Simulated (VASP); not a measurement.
# BN (F-43m) in VASP: single point with r2SCAN

Aim: the single point of BN with r2SCAN.

Program: VASP 6.6.1. These are calculated values, not measurements. Logs are shortened: lines on timing, memory, paths and dates and some standing lists are left out, and cuts for length are marked.

## Step 1: The cell of the first run

The structure is cubic, space group F-43m (No. 216). The conventional cell has a = 3.624 Å, b = 3.624 Å, c = 3.624 Å, α = 90.00°, β = 90.00°, γ = 90.00°. B (site symmetry -43m) has 4 N at 1.57 Å within 2.1 Å. Within 2.1 Å of N (site symmetry -43m) lie 4 B at 1.57 Å.

## Step 2: Single point, r2SCAN

POSCAR

```
BN
1.0
    0.0000000000      1.8120264350      1.8120264350
    1.8120264350      0.0000000000      1.8120264350
    1.8120264350      1.8120264350      0.0000000000
B N
1 1
Direct
    0.0000000000      0.0000000000      0.0000000000
    0.2500000000      0.2500000000      0.2500000000
```

INCAR.step1

```
SYSTEM = BN
PREC     = Accurate       ! precision mode
ENCUT    = 1460           ! plane-wave cutoff, eV
ISMEAR   = 0              ! smearing method
SIGMA    = 0.02           ! smearing width, eV
LREAL    = .False.        ! projectors in reciprocal space
LASPH    = .True.         ! aspherical terms in the spheres
NELM     = 120            ! most SCF steps
NBANDS   = 11             ! bands
GGA      = PE             ! functional
ALGO     = Normal         ! electronic algorithm
EDIFF    = 1E-5           ! SCF threshold, eV
LWAVE    = .True.         ! write WAVECAR
LCHARG   = .False.        ! write CHGCAR
GGA_COMPAT= .False.
```

INCAR.step2

```
SYSTEM = BN
PREC     = Accurate       ! precision mode
ENCUT    = 1460           ! plane-wave cutoff, eV
EDIFF    = 1E-6           ! SCF threshold, eV
ISMEAR   = 0              ! smearing method
SIGMA    = 0.02           ! smearing width, eV
LREAL    = .False.        ! projectors in reciprocal space
LASPH    = .True.         ! aspherical terms in the spheres
NELM     = 120            ! most SCF steps
ALGO     = Normal         ! electronic algorithm
ISIF     = 2              ! what is computed and relaxed
LWAVE    = .False.        ! write WAVECAR
LCHARG   = .True.         ! write CHGCAR
METAGGA  = R2SCAN         ! meta-GGA
LMIXTAU  = .True.       
LELF     = .True.         ! ELF
LVHAR    = .True.       
NBANDS   = 11             ! bands
ISTART   = 1            
GGA_COMPAT= .False.
```

KPOINTS

```
regular mesh
0
Gamma
  12 12 12
  0 0 0
```

Potentials or basis: VASP PAW PBE potentials, release 64 (B_h, N_h).

Command:

```console
cat potpaw_PBE.64/B_h/POTCAR potpaw_PBE.64/N_h/POTCAR > POTCAR
cp INCAR.step1 INCAR
mpirun -np 1 vasp_std > vasp.out
cp INCAR.step2 INCAR
mpirun -np 1 vasp_std > vasp.out
```

OUTCAR:

```text
SYSTEM = BN
   PREC = Accurate
   ENCUT = 1460
   EDIFF = 1E-6
   ISMEAR = 0
   LREAL = .False.
   LASPH = .True.
   NELM = 120
   ISIF = 2
   METAGGA = R2SCAN
   ISTART = 1

 ion  position               nearest neighbor table
   1  0.000  0.000  0.000-
   2  0.250  0.250  0.250-

  LATTYP: Found a face centered cubic cell.
 ALAT       =     3.6240528700

  Lattice vectors:

 A1 = (   0.0000000000,   1.8120264350,   1.8120264350)
 A2 = (   1.8120264350,   0.0000000000,   1.8120264350)
 A3 = (   1.8120264350,   1.8120264350,   0.0000000000)

Analysis of symmetry for initial positions (statically):
=====================================================================
 Subroutine PRICEL returns:
 Original cell was already a primitive cell.

 Routine SETGRP: Setting up the symmetry group for a
 face centered cubic supercell.

 Subroutine GETGRP returns: Found 24 space group operations
 (whereof 24 operations were pure point group operations)
 out of a pool of 48 trial point group operations.

The static configuration has the point symmetry T_d .

Analysis of symmetry for dynamics (positions and initial velocities):
=====================================================================
 Subroutine PRICEL returns:
 Original cell was already a primitive cell.

 Routine SETGRP: Setting up the symmetry group for a
 face centered cubic supercell.

 Subroutine GETGRP returns: Found 24 space group operations
 (whereof 24 operations were pure point group operations)
 out of a pool of 48 trial point group operations.

The dynamic configuration has the point symmetry T_d .

 Subroutine INISYM returns: Found 24 space group operations
 (whereof 24 operations are pure point group operations),
 and found     1 'primitive' translations

----------------------------------------------------------------------------------------

                                     Primitive cell

  volume of cell :      11.8994

  direct lattice vectors                    reciprocal lattice vectors
     0.000000000  1.812026435  1.812026435    -0.275934164  0.275934164  0.275934164
     1.812026435  0.000000000  1.812026435     0.275934164 -0.275934164  0.275934164
     1.812026435  1.812026435  0.000000000     0.275934164  0.275934164 -0.275934164

  length of vectors
     2.562592360  2.562592360  2.562592360     0.477931992  0.477931992  0.477931992

  position of ions in fractional coordinates (direct lattice)
     0.000000000  0.000000000  0.000000000
     0.250000000  0.250000000  0.250000000

  ion indices of the primitive-cell ions
   primitive index   ion index
                 1           1
                 2           2

----------------------------------------------------------------------------------------

 KPOINTS: regular mesh

Automatic generation of k-mesh.
 Grid dimensions read from file:
 generate k-points for:   12   12   12

 Generating k-lattice:

  Cartesian coordinates                     Fractional coordinates (reciprocal lattice)
    -0.022994514  0.022994514  0.022994514     0.083333333  0.000000000  0.000000000
     0.022994514 -0.022994514  0.022994514     0.000000000  0.083333333  0.000000000
     0.022994514  0.022994514 -0.022994514     0.000000000  0.000000000  0.083333333

  Length of vectors
     0.039827666  0.039827666  0.039827666

  Shift w.r.t. Gamma in fractional coordinates (k-lattice)
     0.000000000  0.000000000  0.000000000

 Subroutine IBZKPT returns following result:
 ===========================================

 Found     72 irreducible k-points:

 Following reciprocal coordinates:
            Coordinates               Weight
  0.000000  0.000000  0.000000      1.000000
  0.083333  0.000000  0.000000      8.000000
  0.166667  0.000000  0.000000      8.000000
  0.250000  0.000000  0.000000      8.000000
  0.333333  0.000000  0.000000      8.000000
  0.416667  0.000000  0.000000      8.000000
[... 16 lines left out ...]
  0.500000  0.166667  0.000000     24.000000
 -0.416667  0.166667  0.000000     24.000000
 [... further k-points ...]
   k-points           NKPTS =     72   k-points in BZ     NKDIM =     72   number of bands    NBANDS=     11
   number of dos      NEDOS =    301   number of ions     NIONS =      2
   total plane-waves  NPLWV =  32768
   dimension x,y,z NGX =    32 NGY =   32 NGZ =   32
   dimension x,y,z NGXF=    64 NGYF=   64 NGZF=   64
   ions per type =               1   1
   NGX,Y,Z   is equivalent  to a cutoff of  20.76, 20.76, 20.76 a.u.
   NGXF,Y,Z  is equivalent  to a cutoff of  41.52, 41.52, 41.52 a.u.
 SYSTEM =  BN
   PREC   = accura    normal or accurate (medium, high low for compatibility)
   ISTART =      1    job   : 0-new  1-cont  2-samecut
   ICHARG =      0    charge: 1-file 2-atom 10-const
   ISPIN  =      1    spin polarized calculation?
   LNONCOLLINEAR =      F non collinear calculations
   LSORBIT =      F    spin-orbit coupling
   LASPH  =      T    aspherical Exc in radial PAW
   ENCUT  = 1460.0 eV 107.31 Ry   10.36 a.u.   7.98  7.98  7.98*2*pi/ulx,y,z
   NELM   =    120;   NELMIN=  2; NELMDL=  0     # of ELM steps
   EDIFF  = 0.1E-05   stopping-criterion for ELM
   LREAL  =      F    real-space projection
   EDIFFG = 0.1E-04   stopping-criterion for IOM
   NSW    =      0    number of steps for IOM
   IBRION =     -1    ionic relax: 0-MD 1-quasi-New 2-CG
   NFREE  =      0    steps in history (QN), initial steepest desc. (CG)
   ISIF   =      2    stress and relaxation
   ISYM   =      2    0-nonsym 1-usesym 2-fastsym
   POTIM  = 0.5000    time-step for ionic-motion
   TEBEG  =    0.0;   TEEND  =   0.0 temperature during run
   PSTRESS=    0.0 pullay stress
   NELECT =       8.0000    total number of electrons
   NUPDOWN=      -1.0000    fix difference up-down
   EMIN   =  10.00;   EMAX   =-10.00  energy-range for DOS
   EFERMI =   0.00;   METHOD = LEGACY
   ISMEAR =     0;   SIGMA  =   0.02  broadening in eV -4-tet -1-fermi 0-gaus
   EFERMI_NEDOS =   21; number of points for ismear=-14 and -15
   IALGO  =     38    algorithm
   IMIX   =      4    mixing-type and parameters
     AMIX     =   0.40;   BMIX     =  1.00
     AMIX_MAG =   1.60;   BMIX_MAG =  1.00
  volume/ion in A,a.u.               =       5.95        40.15
  Fermi-wavevector in a.u.,A,eV,Ry     =   1.434158  2.710165 27.984583  2.056809
  Thomas-Fermi vector in A             =   2.553597
   LORBIT       =      0    0 simple, 1 ext, 2 COOP (PROOUT), +10 PAW based schemes
   METAGGA = R2SCAN    functional components
   LHFCALC =     F    Hartree Fock is set to
   AEXX    =    0.0000 exact exchange contribution
   IVDW    =     0    specifies the selected vdW correction
   LEPSILON=     F    determine dielectric tensor
   LRPA    =     F    only Hartree local field effects (RPA)
 non-spin polarized calculation
 Gauss-broadening in eV      SIGMA  =   0.02
  energy-cutoff  :     1460.00
  volume of cell :       11.90
 maximum number of plane-waves:      1540
   NGX = 15   NGY = 15   NGZ = 15

 number of electron       8.0000000 magnetization

 Free energy of the ion-electron system (eV)
  ---------------------------------------------------
  ext. energy  EPLUGINS =         0.00000000
  ---------------------------------------------------
  free energy    TOTEN  =       -19.20180399 eV

  energy without entropy =      -19.20180399  energy(sigma->0) =      -19.20180399

 E-fermi :   9.0615     XC(G=0): -13.7159

 val. band max:        8.8189389258   @ k =   0.0000   0.0000   0.0000
 cond. band min:      13.8013325471   @ k =   0.5000   0.5000   0.0000
 fundamental gap:      4.9823936213
 Fermi energy:         9.0615096105

 k-point     1 :       0.0000    0.0000    0.0000
  band No.  band energies     occupation
      1     -12.3775      2.00000
      2       8.8189      2.00000
      3       8.8189      2.00000
      4       8.8189      2.00000
      5      18.3309      0.00000
      6      18.3309      0.00000
      7      18.3309      0.00000
      8      19.7525      0.00000
      9      34.8110      0.00000
     10      37.4297      0.00000
     11      37.4297      0.00000

 k-point     2 :       0.0833    0.0000    0.0000
  band No.  band energies     occupation
      1     -12.2037      2.00000
      2       7.8728      2.00000
      3       8.6348      2.00000
      4       8.6348      2.00000
      5      18.5360      0.00000
      6      18.6158      0.00000
      7      18.6158      0.00000
      8      20.3528      0.00000
      9      34.6336      0.00000
     10      35.3518      0.00000
     11      35.3518      0.00000

 k-point     3 :       0.1667    0.0000    0.0000
  band No.  band energies     occupation
      1     -11.6893      2.00000
      2       5.6935      2.00000
      3       8.1849      2.00000
      4       8.1849      2.00000
      5      18.8190      0.00000
      6      19.2786      0.00000
      7      19.2786      0.00000
      8      21.7908      0.00000
      9      33.7614      0.00000
     10      33.7614      0.00000
     11      34.0975      0.00000

 k-point     4 :       0.2500    0.0000    0.0000
  band No.  band energies     occupation
      1     -10.8611      2.00000
      2       3.1373      2.00000
      3       7.6628      2.00000
      4       7.6628      2.00000
      5      19.0793      0.00000
      6      19.9088      0.00000
      7      19.9088      0.00000
      8      23.2553      0.00000
      9      33.3703      0.00000
     10      33.3703      0.00000
     11      33.5263      0.00000

 k-point     5 :       0.3333    0.0000    0.0000
  band No.  band energies     occupation
      1      -9.7895      2.00000
      2       0.6728      2.00000
      3       7.2156      2.00000
      4       7.2156      2.00000
      5      19.3022      0.00000
      6      20.2238      0.00000
      7      20.2238      0.00000
      8      24.3344      0.00000
      9      33.2951      0.00000
     10      34.2492      0.00000
     11      34.2492      0.00000
[... 211 lines left out ...]
 k-point    21 :       0.3333    0.1667    0.0000
  band No.  band energies     occupation
      1      -9.9559      2.00000
      2       2.4999      2.00000
      3       5.9731      2.00000
      4       6.2421      2.00000
      5      17.5610      0.00000
      6      21.8373      0.00000
      7      22.4433      0.00000
      8      22.4936      0.00000
      9      29.3667      0.00000
     10      36.6260      0.00000
     11      38.0643      0.00000

 k-point    22 :       0.4167    0.1667    0.0000
  band No.  band energies     occupation
      1      -8.8798      2.00000
      2       0.3563      2.00000
      3       5.5714      2.00000
      4       5.7818      2.00000
      5      17.9676      0.00000
      6      21.9761      0.00000
      7      22.5704      0.00000
      8      23.4464      0.00000
      9      30.3921      0.00000
     10      36.3890      0.00000
     11      38.4785      0.00000

 k-point    23 :       0.5000    0.1667    0.0000
  band No.  band energies     occupation
      1      -7.9237      2.00000
      2      -1.2111      2.00000
      3       4.9661      2.00000
      4       5.8555      2.00000
      5      18.3270      0.00000
      6      21.8896      0.00000
      7      22.3037      0.00000
      8      24.8651      0.00000
      9      30.7965      0.00000
     10      36.6141      0.00000
     11      37.7065      0.00000

 k-point    24 :      -0.4167    0.1667    0.0000
  band No.  band energies     occupation
      1      -7.7456      2.00000
      2      -1.4746      2.00000
      3       4.5524      2.00000
      4       6.1799      2.00000
      5      18.7946      0.00000
      6      21.7374      0.00000
      7      21.8876      0.00000
      8      25.5418      0.00000
      9      31.0880      0.00000
     10      35.2885      0.00000
     11      36.9198      0.00000

 [... further k-points ...]

------------------------ aborting loop because EDIFF is reached ----------------------------------------

  FORCE on cell =-STRESS in cart. coord.  units (eV):
  Direction    XX          YY          ZZ          XY          YZ          ZX
  --------------------------------------------------------------------------------------
  -------------------------------------------------------------------------------------
  Total       -0.3713032     -0.3713032     -0.3713032      0.0000000      0.0000000     -0.0000000
  in kB      -49.9937445    -49.9937445    -49.9937445      0.0000000      0.0000000     -0.0000000
  external PRESSURE =     -49.9937445 kB  Pullay stress =       0.0000000 kB

 VOLUME and BASIS-vectors are now :
 -----------------------------------------------------------------------------
  energy-cutoff  :     1460.00
  volume of cell :       11.90
      direct lattice vectors                 reciprocal lattice vectors
     0.000000000  1.812026435  1.812026435    -0.275934164  0.275934164  0.275934164
     1.812026435  0.000000000  1.812026435     0.275934164 -0.275934164  0.275934164
     1.812026435  1.812026435  0.000000000     0.275934164  0.275934164 -0.275934164

 POSITION                                       TOTAL-FORCE (eV/Angst)
 -----------------------------------------------------------------------------------
      0.00000      0.00000      0.00000        -0.000000     -0.000000     -0.000000
      0.90601      0.90601      0.90601         0.000000      0.000000      0.000000
 -----------------------------------------------------------------------------------
    total drift:                               -0.000000     -0.000000     -0.000000

  FREE ENERGIE OF THE ION-ELECTRON SYSTEM (eV)
  ---------------------------------------------------
  free  energy   TOTEN  =       -19.2018039927 eV

  energy  without entropy=      -19.2018039927  energy(sigma->0) =      -19.20180399
```

It took 1.9 min on 1 thread of AMD EPYC 7R43 (Zen 3), shared host; peak memory 0.17 GiB.

What came out:

```
Free energy            : -19.2018 eV
Pressure               : -5.0 GPa
Band gap on the k mesh : 4.98 eV (least direct gap 9.51 eV)
```

Caveat: the cell stands under tension; the PAW data sets were made with another functional, which shifts forces and pressure a little.
